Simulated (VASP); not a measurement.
Write the native input for VASP 6.6.1 that does the following.

```yaml
Task: single point
Functional: PBE
Potentials_or_basis: VASP PAW PBE potentials, release 64 (Sr_sv)
Cutoff: 520 eV
k_mesh: 9 × 9 × 9
Occupations: fermi-dirac, width 0.1 eV
Spin: non-collinear spin, zero start, spin-orbit coupling
Starting_moments: "[[0.0, 0.0, 0.0]] μB"
Dipole_correction: no
Further_INCAR_settings: ALGO = Normal; EDIFF = 1e-07; NBANDS = 21
```

The structure of Sr lies in POSCAR:

```
Sr
1.0
    0.0000000000      3.0191365063      3.0191365063
    3.0191365063      0.0000000000      3.0191365063
    3.0191365063      3.0191365063      0.0000000000
Sr
1
Direct
    0.0000000000      0.0000000000      0.0000000000
```

These files were run (other wordings do the same):

INCAR

```
PREC     = Accurate       # precision mode
ENCUT    = 520            # plane-wave cutoff, eV
EDIFF    = 1E-7           # SCF threshold, eV
ISMEAR   = -1             # smearing method
SIGMA    = 0.1            # smearing width, eV
LREAL    = F              # projectors in reciprocal space
LASPH    = T              # aspherical terms in the spheres
NELM     = 150            # most SCF steps
ALGO     = Normal         # electronic algorithm
ISIF     = 2              # what is computed and relaxed
LWAVE    = F              # write WAVECAR
LCHARG   = F              # write CHGCAR
LNONCOLLINEAR= T              # non-collinear magnetism
MAGMOM   = 0 0 0          # initial moments
LORBIT   = 11             # projections on sites
LSORBIT  = T              # spin-orbit coupling
GGA_COMPAT= F            
LORBMOM  = T            
GGA      = PE             # functional
NBANDS   = 21             # bands
```

KPOINTS

```
regular mesh
0
Gamma
  9 9 9
```

Potentials or basis: VASP PAW PBE potentials, release 64 (Sr_sv).

Command:

```bash
$ cat potpaw_PBE.64/Sr_sv/POTCAR > POTCAR
$ mpirun -np 1 vasp_ncl > vasp.out
```

It gave:

* Pressure: 0.0 GPa
* Net moment: 0.00 μB per cell
* Valence electrons inside the program's atomic spheres: Sr 7.93

Run time: 52 s on 1 thread of Intel Xeon 8481C, on a shared host, peak memory 0.33 GiB.
